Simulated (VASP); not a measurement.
# Na2LiSCl in VASP: a series of runs, part 2 of 2

VASP 6.6.1.

**3. Single point, PBE+D3(BJ)**

Contents of INCAR:

```
SYSTEM = Na2LiSCl
ALGO = Normal ; EDIFF = 1E-7
ENCUT = 520 ; GGA = PE
ISIF = 2 ; ISMEAR = -1
ISYM = 0 ; IVDW = 12
LASPH = .True. ; LCHARG = .True.
LELF = .True. ; LREAL = Auto
LVHAR = .True. ; LWAVE = .False.
NBANDS = 76 ; NELM = 60
PREC = Accurate ; SIGMA = 0.1551
```

Contents of KPOINTS:

```
Automatic mesh
0
Gamma
  1 1 1
  0.25 0.25 0.25
```

Contents of POSCAR:

```
Na2LiSCl
1.0
    7.4085490000      0.0137370000      0.1666930000
    0.0137370000      7.2540610000      0.1094660000
    0.1666930000      0.1094660000      7.7222800000
Na S Li Cl
8 4 4 4
Direct
    0.1207286421      0.9262205370      0.6601983771
    0.1149931500      0.6107738952      0.3765209849
    0.5951949301      0.6850215822      0.8493821254
    0.1610940102      0.2349275151      0.4138502076
    0.9262899421      0.2358303197      0.9993699463
    0.4294076725      0.2652420318      0.8019508180
    0.2465403058      0.7802209433      1.0708618168
    0.6955468397     -0.0116989647      0.3945268560
    0.1152094920      0.2655400700      0.6934070993
    0.8117347290      0.4032613584      0.3018536099
    0.3861441780      0.7795154921      0.5316044000
    0.7058073243      1.1142657463      0.7512984048
    0.6037575673      0.2527212270      1.1601317821
    0.2234189642      0.5769836614      0.7451100619
    0.7715540495      0.3356360068      0.6320144581
    0.5738024247      0.6019477260      0.3407921420
    0.5460419624      0.9645191824      0.0971172465
    0.9777613361      0.6461429888     -0.0659945843
    0.0511678367      0.9626792270      0.2918373894
    0.4001767347      0.4799899897      0.1286162578
```

Potentials or basis: VASP PAW PBE potentials, release 64 (Na_pv, S, Li_sv, Cl).

Launch:

```sh
$ cat potpaw_PBE.64/Na_pv/POTCAR potpaw_PBE.64/S/POTCAR potpaw_PBE.64/Li_sv/POTCAR potpaw_PBE.64/Cl/POTCAR > POTCAR
$ mpirun -np 1 vasp_std > vasp.out
```

OUTCAR:

```text
SYSTEM = Na2LiSCl
   EDIFF = 1E-7
   ENCUT = 520
   GGA = PE
   ISIF = 2
   ISMEAR = -1
   ISYM = 0
   IVDW = 12
   LASPH = .True.
   LREAL = Auto
   NELM = 60
   PREC = Accurate
 IVDW          = 12

 ion  position               nearest neighbor table
   1  0.121  0.926  0.660-  11 2.42   9 2.48
   2  0.115  0.611  0.377-  19 2.66  11 2.70   4 2.75   7 2.77
   3  0.595  0.685  0.849-
   4  0.161  0.235  0.414-   9 2.19  19 2.38   2 2.75
   5  0.926  0.236  0.999-  13 2.65   9 2.70  12 2.74  10 2.76
   6  0.429  0.265  0.802-  12 2.34   9 2.51
   7  0.247  0.780  0.071-  20 2.49  18 2.51  19 2.58  17 2.61   2 2.77
   8  0.696  0.988  0.395-  17 2.60  19 2.73
   9  0.115  0.266  0.693-   4 2.19  14 2.45   1 2.48   6 2.51  15 2.66   5 2.70
  10  0.812  0.403  0.302-  13 2.24  16 2.29  15 2.59   5 2.76
  11  0.386  0.780  0.532-  16 2.38   1 2.42  14 2.46   2 2.70
  12  0.706  0.114  0.751-  15 1.88   6 2.34   5 2.74
  13  0.604  0.253  0.160-  17 2.21  10 2.24  20 2.25   5 2.65
  14  0.223  0.577  0.745-  18 2.34   9 2.45  11 2.46
  15  0.772  0.336  0.632-  12 1.88  10 2.59   9 2.66
  16  0.574  0.602  0.341-  10 2.29  20 2.32  11 2.38
  17  0.546  0.965  0.097-  13 2.21   8 2.60   7 2.61
  18  0.978  0.646  0.934-  14 2.34   7 2.51
  19  0.051  0.963  0.292-   4 2.38   7 2.58   2 2.66   8 2.73
  20  0.400  0.480  0.129-  13 2.25  16 2.32   7 2.49

IMPORTANT INFORMATION: All symmetrisations will be switched off!
NOSYMM: (Re-)initialisation of all symmetry stuff for point group C_1.

----------------------------------------------------------------------------------------

                                     Primitive cell

  volume of cell :     414.7200

  direct lattice vectors                    reciprocal lattice vectors
     7.408549000  0.013737000  0.166693000     0.135045112 -0.000211790 -0.002912079
     0.013737000  7.254061000  0.109466000    -0.000211790  0.137883644 -0.001949977
     0.166693000  0.109466000  7.722280000    -0.002912079 -0.001949977  0.129585936

  length of vectors
     7.410436799  7.254899896  7.724854546     0.135076672  0.137897595  0.129633319

[... 117 lines left out ...]
   GGA     = PE    functional components
   LHFCALC =     F    Hartree Fock is set to
   AEXX    =    0.0000 exact exchange contribution
   IVDW    =    12    specifies the selected vdW correction
   LEPSILON=     F    determine dielectric tensor
   LRPA    =     F    only Hartree local field effects (RPA)
 non-spin polarized calculation
  energy-cutoff  :      520.00
  volume of cell :      414.72
 maximum number of plane-waves:     11178
 NGX is ok and might be reduce to    56

 number of electron     120.0000007 magnetization

 Free energy of the ion-electron system (eV)
  ---------------------------------------------------
  ext. energy  EPLUGINS =         0.00000000
  ---------------------------------------------------
  free energy    TOTEN  =       -62.18182281 eV

  energy without entropy =      -62.16553604  energy(sigma->0) =      -62.17367942

 E-fermi :   3.0142     XC(G=0):  -8.0334

 val. band max:        2.1519078476   @ k =   0.2500   0.2500   0.2500
 cond. band min:       3.8717412613   @ k =   0.2500   0.2500   0.2500
 fundamental gap:      1.7198334137
 Fermi energy:         3.0141850429

 k-point     1 :       0.2500    0.2500    0.2500
  band No.  band energies     occupation
      1     -44.0537      2.00000
      2     -43.9649      2.00000
      3     -43.5660      2.00000
      4     -42.6306      2.00000
      5     -22.6250      2.00000
      6     -22.5741      2.00000
[... 64 lines left out ...]
     71       7.3207      0.00000
     72       7.6232      0.00000
 [bands above 72 left out]

------------------------ aborting loop because EDIFF is reached ----------------------------------------

 Edisp (eV)   -4.59823

 E8    (eV) :    -1.9336

  FORCE on cell =-STRESS in cart. coord.  units (eV):
  Direction    XX          YY          ZZ          XY          YZ          ZX
  --------------------------------------------------------------------------------------
  -------------------------------------------------------------------------------------
  Total      10.58768    12.40745    10.91689    -1.42850    -1.00030    -1.95200
  in kB      40.90313    47.93339    42.17494    -5.51867    -3.86443    -7.54111
  external pressure =       43.67 kB  Pullay stress =        0.00 kB

 VOLUME and BASIS-vectors are now :
 -----------------------------------------------------------------------------
  energy-cutoff  :      520.00
  volume of cell :      414.72
      direct lattice vectors                 reciprocal lattice vectors
     7.408549000  0.013737000  0.166693000     0.135045112 -0.000211790 -0.002912079
     0.013737000  7.254061000  0.109466000    -0.000211790  0.137883644 -0.001949977
     0.166693000  0.109466000  7.722280000    -0.002912079 -0.001949977  0.129585936

 POSITION                                       TOTAL-FORCE (eV/Angst)
 -----------------------------------------------------------------------------------
      1.01720      6.79279      5.21975        -1.257648      0.232593      0.484301
      0.92309      4.47339      2.99363        -0.522562     -0.155228      0.105664
      4.56053      5.07034      6.73337         0.729136      0.825623     -0.190028
      1.26569      1.75169      3.24844         0.676659      0.236730     -2.752458
      7.03229      1.83285      7.89764         0.391070     -0.026795     -0.178325
      3.31861      2.01777      6.29350        -0.927984     -0.137478      0.337466
[... 12 lines left out ...]
      0.44095      7.01598      2.36756        -0.753615     -0.765838     -0.637707
      2.99276      3.50145      1.11246        -0.452114     -0.486029     -0.441778
 -----------------------------------------------------------------------------------
    total drift:                                0.003193      0.007644      0.000035

  FREE ENERGIE OF THE ION-ELECTRON SYSTEM (eV)
  ---------------------------------------------------
  free  energy   TOTEN  =       -66.7800515661 eV

  energy  without entropy=      -66.7637647891  energy(sigma->0) =      -66.77190818
```

stdout:

```text
POSCAR found type information on POSCAR NaS LiCl
 POSCAR found :  4 types and      20 ions
 scaLAPACK will be used
 LDA part: xc-table for (Slater+PW92), standard interpolation
 POSCAR, INCAR and KPOINTS ok, starting setup
 FFT: planning ... GRIDC
 FFT: planning ... GRID_SOFT
 FFT: planning ... GRID
 WAVECAR not read
 entering main loop
```

Run time: 59 s. Hardware: 1 thread of AMD EPYC 9R45 (Zen 5), shared host; peak memory 0.45 GiB.

What came out:

* Free energy: -66.7801 eV
* Largest force: 3.750 eV/Å
* Dispersion energy per atom: -0.230 eV

Forces on the atoms (eV/Å):
```
Na  -1.258  0.233  0.484
Na  -0.523 -0.155  0.106
Na   0.729  0.826 -0.190
Na   0.677  0.237 -2.752
Na   0.391 -0.027 -0.178
Na  -0.928 -0.137  0.337
Na  -0.035  1.003  0.080
Na   0.102  0.172  0.887
S    0.110  1.928  2.759
S    0.247  0.000  0.738
S    1.134 -1.457  0.671
S   -0.011 -3.225  0.784
Li  -0.170  0.184 -0.171
Li  -0.547 -0.668 -0.441
Li   1.805  2.407 -2.238
Li  -0.045  0.047  0.177
Cl  -0.412 -0.473  0.717
Cl  -0.061  0.359 -0.691
Cl  -0.754 -0.766 -0.638
Cl  -0.452 -0.486 -0.442
```

Caveat: the k points lie up to 0.87 Å⁻¹ apart, too coarse for converged energies, forces and pressures; the cutoff is under 1.25 times the usual one of these potentials, so pressure, stress and relaxed cells hold a basis-set (Pulay) error; the atoms stand as in a frame of molecular dynamics.

**4. Single point, PBE+D3(BJ)**

Contents of INCAR:

```
SYSTEM = Na2LiSCl
ALGO     = Normal         ! electronic algorithm
EDIFF    = 1E-6           ! SCF threshold, eV
ENCUT    = 520            ! plane-wave cutoff, eV
GGA      = PE             ! functional
ISIF     = 2              ! what is computed and relaxed
ISMEAR   = -1             ! smearing method
ISYM     = 0            
IVDW     = 12             ! dispersion correction
LASPH    = .TRUE.         ! aspherical terms in the spheres
LCHARG   = .FALSE.        ! write CHGCAR
LREAL    = Auto         
LWAVE    = .FALSE.        ! write WAVECAR
NBANDS   = 76             ! bands
NELM     = 100            ! most SCF steps
PREC     = Accurate       ! precision mode
SIGMA    = 0.1551         ! smearing width, eV
```

KPOINTS is that of step 3.

Contents of POSCAR:

```
Na2LiSCl
1.0
    7.4085490000      0.0137370000      0.1666930000
    0.0137370000      7.2540610000      0.1094660000
    0.1666930000      0.1094660000      7.7222800000
Na S Li Cl
8 4 4 4
Direct
    0.0763508359      0.9009780402      0.6548106761
    0.1081172746      0.6522803413      0.3762575415
    0.6562247523      0.7868684766      0.9447820569
    0.2187513319      0.2250529295      0.3520392993
    0.9602900586      0.2437719805      0.9738702334
    0.4464946185      0.3594801715      0.7746369746
    0.3039504997      0.8311897783      0.9871126868
    0.6855771053     -0.0179204620      0.4208370814
    0.1290562112      0.2269480252      0.6780857649
    0.7613704058      0.4556669201      0.3548172104
    0.3821272190      0.7544667260      0.6253271848
    0.6460820321      1.0859666061      0.7359798178
    0.5699022563      0.2856773016      1.1859817737
    0.1712951688      0.5132913873      0.6942419000
    0.8399547711      0.3202737487      0.5725634571
    0.5335837211      0.5783369055      0.4064912307
    0.4110622591      1.0199529965      0.1696233009
    0.9820071888      0.6502446093     -0.1064339030
   -0.0230225703      0.9482211442      0.2166265307
    0.3203075364      0.4263364768      0.1161376727
```

Launch:

```sh
$ cat potpaw_PBE.64/Na_pv/POTCAR potpaw_PBE.64/S/POTCAR potpaw_PBE.64/Li_sv/POTCAR potpaw_PBE.64/Cl/POTCAR > POTCAR
$ mpirun -np 1 vasp_std > vasp.out
```

Wall time 48 s (1 thread of AMD EPYC 9R45 (Zen 5), shared host); peak memory 0.42 GiB.

Results (log left out):

```yaml
Free_energy: -67.6663 eV
Largest_force: 3.279 eV/Å
Dispersion_energy_per_atom: -0.231 eV
```

Forces on the atoms (eV/Å):
```
Na  -0.972  0.076  0.147
Na  -0.214 -0.189 -0.611
Na   0.649  0.201 -0.231
Na  -0.829 -0.686  0.910
Na  -0.402  0.072  0.158
Na   0.217  0.012 -0.024
Na  -1.840 -1.588 -2.202
Na  -0.365 -0.226  0.148
S    0.151  0.721 -0.482
S    1.873 -0.490 -2.361
S    0.299 -1.511 -0.541
S    1.143  0.244  0.638
Li   0.574  0.011 -0.199
Li  -0.179  0.865  0.420
Li   0.322 -1.224  1.800
Li  -2.215  1.365  0.955
Cl   2.186  0.517  1.862
Cl  -0.238 -0.323 -0.043
Cl  -0.156  0.280  0.162
Cl  -0.004  1.874 -0.509
```

Levels at points of the mesh, in eV from the Fermi level:
```
           k point  band 57  band 58  band 59  band 60  band 61  band 62  band 63  band 64
(0.25, 0.25, 0.25)    -2.28    -1.78    -1.70    -1.16     1.16     1.70     2.10     2.14
```

Caveat: the k points lie up to 0.87 Å⁻¹ apart, too coarse for converged energies, forces and pressures; the cutoff is under 1.25 times the usual one of these potentials, so pressure, stress and relaxed cells hold a basis-set (Pulay) error; the atoms stand as in a frame of molecular dynamics.

**5. Single point, PBE+D3(BJ)**

Contents of INCAR:

```
SYSTEM = Na2LiSCl
ALGO     = Normal         ! electronic algorithm
EDIFF    = 1E-7           ! SCF threshold, eV
ENCUT    = 520            ! plane-wave cutoff, eV
GGA      = PE             ! functional
ISIF     = 2              ! what is computed and relaxed
ISMEAR   = -1             ! smearing method
ISYM     = 0            
IVDW     = 12             ! dispersion correction
LASPH    = .TRUE.         ! aspherical terms in the spheres
LCHARG   = .TRUE.         ! write CHGCAR
LELF     = .TRUE.         ! ELF
LREAL    = Auto         
LVHAR    = .TRUE.       
LWAVE    = .FALSE.        ! write WAVECAR
NBANDS   = 76             ! bands
NELM     = 60             ! most SCF steps
PREC     = Accurate       ! precision mode
SIGMA    = 0.112          ! smearing width, eV
```

KPOINTS is that of step 4.

Contents of POSCAR:

```
Na2LiSCl
1.0
    7.4085490000      0.0137370000      0.1666930000
    0.0137370000      7.2540610000      0.1094660000
    0.1666930000      0.1094660000      7.7222800000
Na S Li Cl
8 4 4 4
Direct
   -0.0041502994      0.9845150248      0.7495840483
    0.0891271778      0.6028314477      0.3410151634
    0.6720667846      0.8546357153      0.9865091163
    0.1578447294      0.1020672115      0.3988079297
    0.9137978383      0.2785331924      0.9661757127
    0.5034517989      0.3419422081      0.8018238219
    0.2785326921      0.8649116638      0.9422087945
    0.6660508968      0.9052263930      0.4990863405
    0.2123373927      0.2670499254      0.6646143310
    0.7860359587      0.4350824518      0.3145504401
    0.3093970224      0.7974579404      0.6002070828
    0.7294858020      0.1397263497      0.7347175366
    0.5555317671      0.2918907002      0.2561774030
    0.1826124246      0.5650914204      0.6846492862
    0.9064146569      0.4068619832      0.6289618439
    0.4686631575      0.5711300293      0.3925684918
    0.4621601492     -0.0285445612      0.2057195281
    0.8866331673      0.6131285432      0.8554479672
    0.9946904947      0.9662937854      0.1429199332
    0.2763124182      0.4981697016      0.0796767288
```

Launch:

```sh
$ cat potpaw_PBE.64/Na_pv/POTCAR potpaw_PBE.64/S/POTCAR potpaw_PBE.64/Li_sv/POTCAR potpaw_PBE.64/Cl/POTCAR > POTCAR
$ mpirun -np 1 vasp_std > vasp.out
```

Wall time 58 s (1 thread of AMD EPYC 9R45 (Zen 5), shared host); peak memory 0.44 GiB.

It converged, with:

| Item | Value |
| --- | --- |
| Free energy | -68.5567 eV |
| Largest force | 2.267 eV/Å |
| Dispersion energy per atom | -0.231 eV |

Forces in eV/Å, atoms in the order of the input:
```
Na   1.817 -1.352 -0.103
Na  -0.181  0.534 -0.160
Na   0.684 -0.105 -0.307
Na   0.077 -0.302 -0.564
Na   0.563  0.393  1.121
Na  -1.214  1.390  0.567
Na   0.007 -0.066  0.033
Na  -0.319  0.001 -0.172
S   -0.494  0.751 -0.171
S   -0.127  0.946  0.688
S    0.772  0.479 -0.917
S   -0.561 -0.656 -0.403
Li  -0.743 -1.200 -0.589
Li  -0.473 -0.906  1.217
Li  -0.634 -0.875 -0.464
Li   0.182  0.479  0.335
Cl  -0.065  0.693  0.420
Cl  -0.018  0.318 -0.809
Cl  -0.253 -0.251 -0.030
Cl   0.981 -0.269  0.307
```

Levels at points of the mesh, in eV from the Fermi level:
```csv
k point,band 58,band 59,band 60,band 61,band 62,band 63
"(0.25, 0.25, 0.25)",-1.87,-1.60,-1.54,1.48,2.13,2.48
```

Caveat: the k points lie up to 0.87 Å⁻¹ apart, too coarse for converged energies, forces and pressures; the cutoff is under 1.25 times the usual one of these potentials, so pressure, stress and relaxed cells hold a basis-set (Pulay) error; the atoms stand as in a frame of molecular dynamics.

**6. Single point, PBE+D3(BJ)**

Contents of INCAR:

```
  ALGO = Normal
  EDIFF = 1E-7
  ENCUT = 520
  GGA = PE
  ISIF = 2
  ISMEAR = -1
  ISYM = 0
  IVDW = 12
  LASPH = True
  LCHARG = True
  LELF = True
  LREAL = Auto
  LVHAR = True
  LWAVE = False
  NBANDS = 76
  NELM = 60
  PREC = Accurate
  SIGMA = 0.112
```

KPOINTS is that of step 5.

Contents of POSCAR:

```
Na2LiSCl
1.0
    7.4085490000      0.0137370000      0.1666930000
    0.0137370000      7.2540610000      0.1094660000
    0.1666930000      0.1094660000      7.7222800000
Na S Li Cl
8 4 4 4
Direct
   -0.0214065804      1.0016239340      0.7143034909
    0.0906603585      0.6256945347      0.3629554063
    0.6432399082      0.7427211051      0.9221914644
    0.1094074345      0.1466823155      0.3429339289
    0.8741811732      0.2546196402      0.9525968916
    0.4147866694      0.3991684374      0.8345776887
    0.3317088783      0.9900795636      0.8511023172
    0.6609983077      0.7961606285      0.4220680537
    0.1807033209      0.2534634710      0.6567628199
    0.7350059628      0.4416083862      0.3247223032
    0.3332988629      0.7479441346      0.5925775755
    0.6738874845      0.1347865366      0.7154828795
    0.5324140021      0.2535354246      0.2154257297
    0.1476246404      0.5687016242      0.7330203662
    0.8254983852      0.3485694204      0.6038613852
    0.4288160085      0.4379241247      0.5133378446
    0.4661193458     -0.0255793982      0.1602729042
    0.8580292599      0.6354441052      0.7268096992
    0.9853774205      0.9045886801      0.0830614504
    0.3226172677      0.5147148307      0.1426966111
```

Potentials or basis: VASP PAW PBE potentials, release 64 (Na_pv, S, Li_sv, Cl).

Launch:

```sh
$ cat potpaw_PBE.64/Na_pv/POTCAR potpaw_PBE.64/S/POTCAR potpaw_PBE.64/Li_sv/POTCAR potpaw_PBE.64/Cl/POTCAR > POTCAR
$ mpirun -np 1 vasp_std > vasp.out
```

It took 56 s on 1 thread of AMD EPYC 9R45 (Zen 5), shared host; peak memory 0.44 GiB.

It converged, with:

```
Free energy                : -69.5096 eV
Largest force              : 2.010 eV/Å
Dispersion energy per atom : -0.232 eV
```

Forces on the atoms (eV/Å):
```
Na  -0.033 -1.890  0.106
Na  -0.493  0.164 -0.110
Na  -0.833  0.950  1.321
Na   0.008 -0.126 -0.485
Na   0.146  0.373  0.877
Na   0.936 -0.153  0.537
Na   0.244 -0.120 -0.123
Na  -0.326  0.205  0.015
S   -0.114  1.361 -0.455
S    0.731 -0.057 -0.366
S    0.384 -0.158  0.280
S   -1.780 -0.656  0.666
Li   0.144  0.451  0.077
Li  -0.621 -0.295  0.194
Li   0.594  0.851 -1.011
Li   0.355  0.100 -0.554
Cl  -0.145 -0.099  0.134
Cl   0.630 -0.464 -0.851
Cl   0.082  0.381  0.232
Cl   0.091 -0.818 -0.482
```

Levels at points of the mesh, in eV from the Fermi level:
| k point | band 56 | band 57 | band 58 | band 59 | band 60 | band 61 | band 62 | band 63 | band 64 | band 65 |
| --- | --- | --- | --- | --- | --- | --- | --- | --- | --- | --- |
| (0.25, 0.25, 0.25) | -2.13 | -2.00 | -1.93 | -1.73 | -1.39 | 1.38 | 2.30 | 2.48 | 2.82 | 3.23 |

Caveat: the k points lie up to 0.87 Å⁻¹ apart, too coarse for converged energies, forces and pressures; the cutoff is under 1.25 times the usual one of these potentials, so pressure, stress and relaxed cells hold a basis-set (Pulay) error; the atoms stand as in a frame of molecular dynamics.

**7. Summary**

```csv
cell,smearing,largest force (eV/Å)
"as given, atomic positions A",fermi-dirac 0.1551 eV,3.59
"as given, atomic positions B",fermi-dirac 0.1551 eV,3.75
"as given, atomic positions C",fermi-dirac 0.1551 eV,3.28
"as given, atomic positions D",fermi-dirac 0.112 eV,2.27
"as given, atomic positions E",fermi-dirac 0.112 eV,2.01
```

Alike in all rows: task single point; level PBE+D3(BJ); potentials or basis VASP PAW PBE potentials, release 64 (Na_pv, S, Li_sv, Cl); no spin polarisation; k mesh 1 × 1 × 1, shifted; cutoff (eV) 520.

Caveats: all runs use coarse meshes; the cutoff is under 1.25 times the usual one of these potentials, so pressure, stress and relaxed cells hold a basis-set (Pulay) error; the atoms stand as in a frame of molecular dynamics.

Total energies depend on the potentials used, so only differences within one code and one set of settings carry meaning.
